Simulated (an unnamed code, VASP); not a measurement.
**Two plane-wave programs on NiO**

Contents of POSCAR:

```
NiO
1.0
    0.0000000000      2.2406300000      2.2406300000
    2.2406300000      0.0000000000      2.2406300000
    2.2406300000      2.2406300000      0.0000000000
Ni O
1 1
Direct
    0.0000000000      0.0000000000      0.0000000000
    0.7500000000      0.7500000000      0.7500000000
```

Contents of INCAR.step1:

```
SYSTEM = NiO
PREC = Accurate ; ENCUT = 520
EDIFF = 1E-5 ; ISMEAR = -1
SIGMA = 0.05 ; LREAL = .FALSE.
LASPH = .TRUE. ; NELM = 150
ALGO = Normal ; ISIF = 2
LWAVE = .TRUE. ; LCHARG = .FALSE.
ISPIN = 2 ; MAGMOM = 1 0
LORBIT = 11 ; LMAXMIX = 4
NBANDS = 19 ; GGA = PE
```

Contents of INCAR.step2:

```
SYSTEM = NiO
PREC = Accurate ; ENCUT = 520
EDIFF = 1E-6 ; ISMEAR = -1
SIGMA = 0.05 ; LREAL = .FALSE.
LASPH = .TRUE. ; NELM = 150
ALGO = Normal ; ISIF = 2
LWAVE = .FALSE. ; LCHARG = .FALSE.
ISPIN = 2 ; MAGMOM = 1 0
LORBIT = 11 ; LMAXMIX = 4
GGA = PE ; LHFCALC = .TRUE.
AEXX = 1.0 ; ALDAC = 0.0
AGGAC = 0.0 ; PRECFOCK = Normal
NBANDS = 19 ; ISTART = 1
```

The input KPOINTS:

```
regular mesh
0
G
  5 5 5
  0 0 0
```

Contents of input:

```
crystal:
  lattice:
    - [0.0, 2.24063, 2.24063]
    - [2.24063, 0.0, 2.24063]
    - [2.24063, 2.24063, 0.0]
  atoms:
    - { symbol: Ni, position: [0.0, 0.0, 0.0], spin: 1.0 }
    - { symbol: O, position: [0.75, 0.75, 0.75] }
hamiltonian:
  xc: hf
  pseudopotentials: { kind: paw }
magnetization:
  spin_polarized: true
kpoints:
  mp_grid: { grid: [5, 5, 5] }
scf:
  occupations: { method: fermi_dirac, width: 0.05 }
output:
  forces: true
  stress: true
  eigenvalues: true
```

Alike in both runs: task single point; functional HF; k mesh 5 × 5 × 5; occupations fermi-dirac, width 0.05 eV; collinear spin.

|  | VASP | unnamed code |
| --- | --- | --- |
| version | VASP 6.6.1 | unnamed code |
| potentials or method | VASP PAW PBE potentials, release 64 (Ni, O) | unnamed-code PAW |
| plane-wave cutoff (eV) | 520 | 420 |
| valence electrons in the cell | 16 | 24 |

|  | VASP | unnamed code | unnamed code less VASP |
| --- | --- | --- | --- |
| gap on the k mesh at the Fermi level (eV) | 4.82 | 4.80 | -0.021 |
| least direct gap on the mesh (eV) | 6.93 | 7.36 | +0.427 |
| pressure (GPa) | -3.4 | -2.8 | +0.57 |
| net moment per atom (μB) | 1.00 | 1.00 | 0.000 |
| size of the moment on the site where the two differ most (μB) | 2.18 | 2.37 | +0.192 |

VASP's potentials were made for PBE, not for HF. Site moments also hang on the region over which each program counts them. The functional is the same, so the differences come from potentials, cutoffs and numerics. VASP's potentials hold 16 valence electrons a cell and the unnamed code's 24, so a difference there can come from the potentials and not from the codes.

The k mesh is coarse, so the values compare programs but aren't converged. Noted on the unnamed code's run: the magnetic or orbital state may not be the lowest; Pulay correction over one GPa; odd divisions of the mesh miss points on the zone boundary, where band edges often lie, so the gap on the mesh can be too wide.

How long it took:

|  | VASP | unnamed code |
| --- | --- | --- |
| wall time | not given | 34 s |
| run on | 1 core | 2 threads |
| processor | Intel Xeon Platinum 8488C (Sapphire Rapids) | AMD EPYC 7R13 (Zen 3) |
| GPUs | none | 1 NVIDIA H100 GPU |
| launch command | `mpirun -np 1 vasp_std > vasp.out` | not recorded |

Each time is that of a single run on a host shared with other jobs, which can slow it. A run may also have computed things that aren't shown. The unnamed code was a development build. These times show the scale of the cost.
